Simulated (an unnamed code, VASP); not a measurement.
TaN in VASP and in the unnamed code

```xyz
2
Lattice="-0.0876 2.1445 2.1445 2.1445 -0.0876 2.1445 2.1445 2.1445 -0.0876" Properties=species:S:1:pos:R:3 pbc="T T T"
Ta    2.1007    2.1007    2.1007
N     0.0000    0.0000    0.0000
```

Alike in both runs: task single point; functional PBEsol; k mesh 20 × 20 × 20; occupations gaussian, width 0.15 eV; no spin polarisation.

|  | VASP | unnamed code |
| --- | --- | --- |
| version | VASP 6.6.1 | unnamed code |
| potentials or method | VASP PAW PBE potentials, release 64 (Ta_sv_GW, N) | scalar-relativistic, plane waves, PAW |
| plane-wave cutoff (eV) | 700 | 520 |
| valence electrons in the cell | 18 | 18 |

VASP gave:

| Property | Result |
| --- | --- |
| gap on the k mesh at the Fermi level (eV) | none |
| pressure (GPa) | 0.4 |
| traceless stress, the component that is largest in VASP (GPa) | 3.08 |

Question: Estimate the unnamed code's values.

Answer: gap on the k mesh at the Fermi level (eV): none; pressure (GPa): 0.1; traceless stress, the component that is largest in VASP (GPa): 3.11.

VASP's potentials were made for PBE, not for PBEsol, and the unnamed code warns of the same on its side. A gap of «none» marks a metal or a gap that the smearing closes. With one functional, cell and mesh, what is left measures potentials, basis and numerics.

Spin-orbit coupling is off throughout.

Cost of the runs:

|  | VASP | unnamed code |
| --- | --- | --- |
| wall time | not given | 7.6 s |
| run on | 1 core | 1 thread |
| processor | Intel Xeon Platinum 8488C (Sapphire Rapids) | AMD EPYC 9R45 (Zen 5) |
| launch command | `mpirun -np 1 vasp_std > vasp.out` | `dft run input.yaml --threads 1 --pin off --max-ram 2048MiB --backend cpu --events-out ev --progress --plain --runs-dir out` |

Each time is that of a single run on a host shared with other jobs, which can slow it. A time includes anything else that the run computed. The unnamed code was a development build. These times show the scale of the cost.
